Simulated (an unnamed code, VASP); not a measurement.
**C in VASP and in the unnamed code**

INCAR

```
ALGO = Normal ; EDIFF = 1E-6
ENCUT = 520 ; GGA = PE
ISIF = 2 ; ISMEAR = 0
IVDW = 12 ; LASPH = True
LCHARG = True ; LELF = True
LREAL = False ; LVHAR = True
LWAVE = False ; NBANDS = 11
NELM = 80 ; PREC = Accurate
SIGMA = 0.03
```

Contents of KPOINTS:

```
k-points
0
Gamma
  18 18 18
```

The input POSCAR:

```
C
1.0
    0.0000000000      2.0234661700      3.6929507748
    1.3398351721      0.0000000000      3.6929507748
    1.3398351721      2.0234661700      0.0000000000
C
2
Direct
    0.1666966007      0.8333033993      0.1666966007
    0.8333033993      0.1666966007      0.8333033993
```

Input for the unnamed code:

```yaml
crystal:
  lattice:
    - [0.0, 2.02346617, 3.6929507748]
    - [1.3398351721, 0.0, 3.6929507748]
    - [1.3398351721, 2.02346617, 0.0]
  atoms:
    - { symbol: C, position: [0.1666966007, 0.8333033993, 0.1666966007] }
    - { symbol: C, position: [0.8333033993, 0.1666966007, 0.8333033993] }
basis:
  ecutwfc: 520.0
kpoints:
  mp_grid: { grid: [18, 18, 18] }
hamiltonian:
  xc: pbe
  pseudopotentials: { kind: paw, paw: { folder: soft_1 } }
  dispersion: d3bj
scf:
  occupations: { method: gaussian, width: 0.03 }
output:
  forces: true
  stress: true
  eigenvalues: true
```

Change from the starting cell: volume 10.012 Å^3 an atom, stretch along b over the lengths across it, relative to the relaxed cell 0.8724.

Alike in both runs: task single point; functional PBE; dispersion D3(BJ); k mesh 18 × 18 × 18; occupations gaussian, width 0.03 eV; no spin polarisation.

|  | VASP | unnamed code |
| --- | --- | --- |
| version | VASP 6.6.1 | unnamed code |
| potentials or method | VASP PAW PBE potentials, release 64 (C) | scalar-relativistic, plane waves, PAW |
| plane-wave cutoff (eV) | 520 | 520 |
| valence electrons in the cell | 8 | 8 |

```csv
,VASP,unnamed code,unnamed code less VASP
gap on the k mesh at the Fermi level (eV),0.10,0.10,+0.006
least direct gap on the mesh (eV),0.13,0.14,+0.005
pressure (GPa),-6.4,-6.8,-0.35
"traceless stress, the component that is largest in VASP (GPa)",-54.79,-54.86,-0.071
rms of the force components (eV/Å),0.957,0.942,-0.0149
```

Atom by atom the forces differ by 0.015 eV/Å (rms over components).

How long it took:

|  | VASP | unnamed code |
| --- | --- | --- |
| wall time | not given | 4.3 s |
| run on | 1 core | 1 thread |
| processor | Intel Xeon 6975P-C (Granite Rapids) | AMD EPYC 9R45 (Zen 5) |
| launch command | `mpirun -np 1 vasp_std > vasp.out` | `dft run input.yaml --threads 1 --pin off --max-ram 2048MiB --backend cpu --events-out ev --progress --plain --runs-dir out` |

Each run was timed once on a host shared with other jobs, which can slow it. A run may also have computed things that aren't shown. The unnamed code was a development build.
